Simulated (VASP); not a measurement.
# InSe (C2/m) in VASP: single point with LDA

Aim: the single point of InSe with LDA.

All numbers are computed with VASP 6.6.1; they aren't measurements. Logs are shortened: lines on timing, memory, paths and dates and some standing lists are left out, and cuts for length are marked.

## (1) The cell of the first run

Symmetry: C2/m, No. 12, monoclinic system. Conventional cell: a = 11.630 Å, b = 4.102 Å, c = 5.078 Å, α = 90.00°, β = 109.68°, γ = 90.00°. In (site symmetry m) has 3 Se at 2.67 to 2.68 Å and 1 In at 2.80 Å within 3.5 Å. Within 4.2 Å of Se (site symmetry m) lie 7 In at 2.67 to 4.19 Å and 7 Se at 3.57 to 4.10 Å.

## (2) Single point, LDA (strained cell)

Contents of INCAR:

```
SYSTEM = InSe
ALGO = Normal ; EDIFF = 1E-6
ENCUT = 500 ; GGA_COMPAT = .False.
ISIF = 2 ; ISMEAR = 0
LASPH = .True. ; LCHARG = .False.
LREAL = .False. ; LWAVE = .False.
NBANDS = 27 ; NELM = 120
PREC = Accurate ; SIGMA = 0.02
```

Contents of KPOINTS:

```
k-points
0
Gamma
  8 8 6
  0 0 0
```

Contents of POSCAR:

```
InSe
1.0
    5.8150140264     -2.0509874053      0.0062098373
    5.8150140264      2.0509874053      0.0062098373
   -1.7147822050      0.0000000000      4.7794773665
In Se
2 2
Direct
    0.1120761924      0.1120761924      0.9532949098
    0.8879238076      0.8879238076      0.0467050902
    0.3385401304      0.3385401304      0.3286529431
    0.6614598696      0.6614598696      0.6713470569
```

Potentials or basis: VASP PAW LDA potentials, release 64 (In_d, Se).

Launch:

```
$ cat potpaw_LDA.64/In_d/POTCAR potpaw_LDA.64/Se/POTCAR > POTCAR
$ mpirun -np 1 vasp_std > vasp.out
```

OUTCAR:

```text
SYSTEM = InSe
   EDIFF = 1E-6
   ENCUT = 500
   ISIF = 2
   ISMEAR = 0
   LASPH = .True.
   LREAL = .False.
   NELM = 120
   PREC = Accurate

 ion  position               nearest neighbor table
   1  0.112  0.112  0.953-   4 2.67   4 2.67   3 2.68   2 2.80   2 3.70   2 3.70
   2  0.888  0.888  0.047-   3 2.67   3 2.67   4 2.68   1 2.80   1 3.70   1 3.70
   3  0.339  0.339  0.329-   2 2.67   2 2.67   1 2.68
   4  0.661  0.661  0.671-   1 2.67   1 2.67   2 2.68

  LATTYP: Found a base centered monoclinic cell.
 ALAT       =    11.6300346843
 B/A-ratio  =     0.3527052947
 C/A-ratio  =     0.4366094605
 COS(beta)  =    -0.3366975672

  Lattice vectors:

 A1 = (   5.8150140264,  -2.0509874053,   0.0062098373)
 A2 = (   5.8150140264,   2.0509874053,   0.0062098373)
 A3 = (  -1.7147822050,   0.0000000000,   4.7794773665)

Analysis of symmetry for initial positions (statically):
=====================================================================
 Subroutine PRICEL returns:
 Original cell was already a primitive cell.

 Routine SETGRP: Setting up the symmetry group for a
 base centered monoclinic supercell.

 Subroutine GETGRP returns: Found  4 space group operations
 (whereof  4 operations were pure point group operations)
 out of a pool of  4 trial point group operations.

The static configuration has the point symmetry C_2h.

Analysis of symmetry for dynamics (positions and initial velocities):
=====================================================================
 Subroutine PRICEL returns:
 Original cell was already a primitive cell.

 Routine SETGRP: Setting up the symmetry group for a
 base centered monoclinic supercell.

 Subroutine GETGRP returns: Found  4 space group operations
 (whereof  4 operations were pure point group operations)
 out of a pool of  4 trial point group operations.

The dynamic configuration has the point symmetry C_2h.

 Subroutine INISYM returns: Found  4 space group operations
 (whereof  4 operations are pure point group operations),
 and found     1 'primitive' translations

----------------------------------------------------------------------------------------

                                     Primitive cell

  volume of cell :     114.0487

  direct lattice vectors                    reciprocal lattice vectors
     5.815014026 -2.050987405  0.006209837     0.085951384 -0.243785017  0.030837661
     5.815014026  2.050987405  0.006209837     0.085951384  0.243785017  0.030837661
    -1.714782205  0.000000000  4.779477367    -0.000223348  0.000000000  0.209147764

  length of vectors
     6.166115149  6.166115149  5.077783169     0.260326211  0.260326211  0.209147884

  position of ions in fractional coordinates (direct lattice)
     0.112076192  0.112076192  0.953294910
     0.887923808  0.887923808  0.046705090
     0.338540130  0.338540130  0.328652943
     0.661459870  0.661459870  0.671347057

  ion indices of the primitive-cell ions
   primitive index   ion index
                 1           1
                 2           2
                 3           3
                 4           4

----------------------------------------------------------------------------------------

 KPOINTS: k-points

Automatic generation of k-mesh.
 Grid dimensions read from file:
 generate k-points for:    8    8    6

 Generating k-lattice:

  Cartesian coordinates                     Fractional coordinates (reciprocal lattice)
     0.010743923 -0.030473127  0.003854708     0.125000000  0.000000000  0.000000000
     0.010743923  0.030473127  0.003854708     0.000000000  0.125000000  0.000000000
    -0.000037225  0.000000000  0.034857961     0.000000000  0.000000000  0.166666667

  Length of vectors
     0.032540776  0.032540776  0.034857981

  Shift w.r.t. Gamma in fractional coordinates (k-lattice)
     0.000000000  0.000000000  0.000000000

 Subroutine IBZKPT returns following result:
 ===========================================

 Found    114 irreducible k-points:

 Following reciprocal coordinates:
            Coordinates               Weight
  0.000000  0.000000  0.000000      1.000000
  0.125000 -0.000000 -0.000000      4.000000
  0.250000 -0.000000 -0.000000      4.000000
  0.375000 -0.000000 -0.000000      4.000000
  0.500000 -0.000000 -0.000000      2.000000
  0.125000  0.125000 -0.000000      2.000000
[... 16 lines left out ...]
  0.125000 -0.000000  0.166667      4.000000
  0.250000  0.000000  0.166667      4.000000
 [... further k-points ...]
   k-points           NKPTS =    114   k-points in BZ     NKDIM =    114   number of bands    NBANDS=     27
   number of dos      NEDOS =    301   number of ions     NIONS =      4
   total plane-waves  NPLWV =  92160
   dimension x,y,z NGX =    48 NGY =   48 NGZ =   40
   dimension x,y,z NGXF=    96 NGYF=   96 NGZF=   80
   ions per type =               2   2
   NGX,Y,Z   is equivalent  to a cutoff of  12.94, 12.94, 13.10 a.u.
   NGXF,Y,Z  is equivalent  to a cutoff of  25.88, 25.88, 26.19 a.u.
 SYSTEM =  InSe
   PREC   = accura    normal or accurate (medium, high low for compatibility)
   ISTART =      0    job   : 0-new  1-cont  2-samecut
   ICHARG =      2    charge: 1-file 2-atom 10-const
   ISPIN  =      1    spin polarized calculation?
   LNONCOLLINEAR =      F non collinear calculations
   LSORBIT =      F    spin-orbit coupling
   LASPH  =      T    aspherical Exc in radial PAW
   ENCUT  =  500.0 eV  36.75 Ry    6.06 a.u.  11.24 11.24  9.26*2*pi/ulx,y,z
   NELM   =    120;   NELMIN=  2; NELMDL= -5     # of ELM steps
   EDIFF  = 0.1E-05   stopping-criterion for ELM
   LREAL  =      F    real-space projection
   EDIFFG = 0.1E-04   stopping-criterion for IOM
   NSW    =      0    number of steps for IOM
   IBRION =     -1    ionic relax: 0-MD 1-quasi-New 2-CG
   NFREE  =      0    steps in history (QN), initial steepest desc. (CG)
   ISIF   =      2    stress and relaxation
   ISYM   =      2    0-nonsym 1-usesym 2-fastsym
   POTIM  = 0.5000    time-step for ionic-motion
   TEBEG  =    0.0;   TEEND  =   0.0 temperature during run
   PSTRESS=    0.0 pullay stress
   NELECT =      38.0000    total number of electrons
   NUPDOWN=      -1.0000    fix difference up-down
   EMIN   =  10.00;   EMAX   =-10.00  energy-range for DOS
   EFERMI =   0.00;   METHOD = LEGACY
   ISMEAR =     0;   SIGMA  =   0.02  broadening in eV -4-tet -1-fermi 0-gaus
   EFERMI_NEDOS =   21; number of points for ismear=-14 and -15
   IALGO  =     38    algorithm
   IMIX   =      4    mixing-type and parameters
     AMIX     =   0.40;   BMIX     =  1.00
     AMIX_MAG =   1.60;   BMIX_MAG =  1.00
  volume/ion in A,a.u.               =      28.51       192.41
  Fermi-wavevector in a.u.,A,eV,Ry     =   1.134939  2.144724 17.525481  1.288087
  Thomas-Fermi vector in A             =   2.271643
   LORBIT       =      0    0 simple, 1 ext, 2 COOP (PROOUT), +10 PAW based schemes
   GGA     = CA    functional components
   LHFCALC =     F    Hartree Fock is set to
   AEXX    =    0.0000 exact exchange contribution
   IVDW    =     0    specifies the selected vdW correction
   LEPSILON=     F    determine dielectric tensor
   LRPA    =     F    only Hartree local field effects (RPA)
 non-spin polarized calculation
 Gauss-broadening in eV      SIGMA  =   0.02
  energy-cutoff  :      500.00
  volume of cell :      114.05
 maximum number of plane-waves:      2916
 NGX is ok and might be reduce to    48

 number of electron      38.0000005 magnetization

 Free energy of the ion-electron system (eV)
  ---------------------------------------------------
  ext. energy  EPLUGINS =         0.00000000
  ---------------------------------------------------
  free energy    TOTEN  =       -16.53690529 eV

  energy without entropy =      -16.53690529  energy(sigma->0) =      -16.53690529

 E-fermi :   3.8851     XC(G=0):  -9.4171

 val. band max:        3.7567269207   @ k =   0.5000   0.5000  -0.0000
 cond. band min:       4.8130755612   @ k =   0.0000   0.0000   0.5000
 fundamental gap:      1.0563486405
 Fermi energy:         3.8851231292

 k-point     1 :       0.0000    0.0000    0.0000
  band No.  band energies     occupation
      1     -10.6842      2.00000
      2     -10.5555      2.00000
      3     -10.3670      2.00000
      4     -10.3356      2.00000
      5     -10.2946      2.00000
      6     -10.2927      2.00000
[... 19 lines left out ...]
     26      10.4743      0.00000
     27      11.9586      0.00000

 k-point     2 :       0.1250   -0.0000   -0.0000
  band No.  band energies     occupation
      1     -10.6807      2.00000
      2     -10.5535      2.00000
      3     -10.4283      2.00000
      4     -10.3210      2.00000
      5     -10.3107      2.00000
      6     -10.2804      2.00000
[... 19 lines left out ...]
     26      10.4056      0.00000
     27      12.3631      0.00000

 k-point     3 :       0.2500   -0.0000   -0.0000
  band No.  band energies     occupation
      1     -10.6760      2.00000
      2     -10.5545      2.00000
      3     -10.5123      2.00000
      4     -10.3411      2.00000
      5     -10.3014      2.00000
      6     -10.2746      2.00000
[... 19 lines left out ...]
     26      10.6762      0.00000
     27      11.6283      0.00000

 k-point     4 :       0.3750   -0.0000   -0.0000
  band No.  band energies     occupation
      1     -10.6838      2.00000
      2     -10.5854      2.00000
      3     -10.5254      2.00000
      4     -10.3710      2.00000
      5     -10.2936      2.00000
      6     -10.2885      2.00000
[... 19 lines left out ...]
     26      10.7858      0.00000
     27      11.8556      0.00000

 k-point     5 :       0.5000   -0.0000   -0.0000
  band No.  band energies     occupation
      1     -10.6935      2.00000
      2     -10.5957      2.00000
      3     -10.5215      2.00000
      4     -10.3840      2.00000
      5     -10.3007      2.00000
      6     -10.2859      2.00000
[... 19 lines left out ...]
     26      10.4805      0.00000
     27      12.1977      0.00000

 k-point     6 :       0.1250    0.1250   -0.0000
  band No.  band energies     occupation
      1     -10.6789      2.00000
      2     -10.5546      2.00000
      3     -10.3778      2.00000
      4     -10.3337      2.00000
      5     -10.3008      2.00000
      6     -10.2972      2.00000
[... 444 lines left out ...]
      1     -10.6546      2.00000
      2     -10.5025      2.00000
      3     -10.4322      2.00000
      4     -10.4024      2.00000
      5     -10.3159      2.00000
      6     -10.2965      2.00000
[... 19 lines left out ...]
     26      10.4031      0.00000
     27      11.6332      0.00000

 k-point    22 :      -0.0000   -0.0000    0.1667
  band No.  band energies     occupation
      1     -10.6892      2.00000
      2     -10.5547      2.00000
      3     -10.3676      2.00000
      4     -10.3344      2.00000
      5     -10.2944      2.00000
      6     -10.2944      2.00000
[... 19 lines left out ...]
     26      10.6539      0.00000
     27      11.7128      0.00000

 k-point    23 :       0.1250   -0.0000    0.1667
  band No.  band energies     occupation
      1     -10.6875      2.00000
      2     -10.5528      2.00000
      3     -10.4247      2.00000
      4     -10.3193      2.00000
      5     -10.3116      2.00000
      6     -10.2805      2.00000
[... 19 lines left out ...]
     26      10.2286      0.00000
     27      12.0795      0.00000

 k-point    24 :       0.2500    0.0000    0.1667
  band No.  band energies     occupation
      1     -10.6868      2.00000
      2     -10.5549      2.00000
      3     -10.5024      2.00000
      4     -10.3428      2.00000
      5     -10.2993      2.00000
      6     -10.2744      2.00000
[... 19 lines left out ...]
     26      10.7398      0.00000
     27      11.6583      0.00000

 [... further k-points ...]

------------------------ aborting loop because EDIFF is reached ----------------------------------------

  FORCE on cell =-STRESS in cart. coord.  units (eV):
  Direction    XX          YY          ZZ          XY          YZ          ZX
  --------------------------------------------------------------------------------------
  -------------------------------------------------------------------------------------
  Total       -2.0690294     -1.5124985     -1.3032421      0.0000000      0.0000000      0.0374026
  in kB      -29.0660970    -21.2478506    -18.3081789      0.0000000      0.0000000      0.5254379
  external PRESSURE =     -22.8740422 kB  Pullay stress =       0.0000000 kB

 VOLUME and BASIS-vectors are now :
 -----------------------------------------------------------------------------
  energy-cutoff  :      500.00
  volume of cell :      114.05
      direct lattice vectors                 reciprocal lattice vectors
     5.815014026 -2.050987405  0.006209837     0.085951384 -0.243785017  0.030837661
     5.815014026  2.050987405  0.006209837     0.085951384  0.243785017  0.030837661
    -1.714782205  0.000000000  4.779477367    -0.000223348  0.000000000  0.209147764

 POSITION                                       TOTAL-FORCE (eV/Angst)
 -----------------------------------------------------------------------------------
     -0.33124      0.00000      4.55764        -0.019526      0.000000      0.005358
     10.24649      0.00000      0.23425         0.019526      0.000000     -0.005358
      3.37366      0.00000      1.57499        -0.002602      0.000000      0.024006
      6.54158      0.00000      3.21690         0.002602      0.000000     -0.024006
 -----------------------------------------------------------------------------------
    total drift:                                0.000000     -0.000000      0.000000

  FREE ENERGIE OF THE ION-ELECTRON SYSTEM (eV)
  ---------------------------------------------------
  free  energy   TOTEN  =       -16.5369052923 eV

  energy  without entropy=      -16.5369052923  energy(sigma->0) =      -16.53690529
```

Wall time 11 min (1 thread of Oxide Virtual Turin-like, shared host); peak memory 0.4 GiB.

Results:

```
Free energy            : -16.5369 eV
Pressure               : -2.3 GPa
Largest force          : 0.024 eV/Å
Band gap on the k mesh : 1.06 eV (least direct gap 1.21 eV)
```

Forces on the atoms (eV/Å):
```
In  -0.020  0.000  0.005
In   0.020  0.000 -0.005
Se  -0.003  0.000  0.024
Se   0.003  0.000 -0.024
```

Levels at points of the mesh, in eV from the valence-band top:
| k point | band 16 | band 17 | band 18 | band 19 | band 20 | band 21 | band 22 | band 23 |
| --- | --- | --- | --- | --- | --- | --- | --- | --- |
| (0.00, 0.00, 0.00) | -2.22 | -1.96 | -1.30 | -1.10 | 2.64 | 2.92 | 3.56 | 4.81 |
| (0.50, 0.00, 0.00) | -2.15 | -1.78 | -1.54 | -1.17 | 1.60 | 2.40 | 3.65 | 3.67 |
| (0.50, 0.50, 0.00) | -2.34 | -1.16 | -0.67 | 0.00 | 1.43 | 2.57 | 3.34 | 3.95 |
| (0.00, 0.00, 0.50) | -1.76 | -1.43 | -1.03 | -0.36 | 1.06 | 2.02 | 3.51 | 3.88 |
| (0.50, 0.00, 0.50) | -2.95 | -2.12 | -2.08 | -1.26 | 2.43 | 3.39 | 3.66 | 4.68 |
| (0.50, 0.50, 0.50) | -1.67 | -1.26 | -0.71 | -0.45 | 2.12 | 2.95 | 3.39 | 4.75 |

Caveat: the cell differs from its parent crystal (strained cell); spin-orbit coupling is left out, which moves the levels of the heavy elements. A k mesh can miss the band edges.
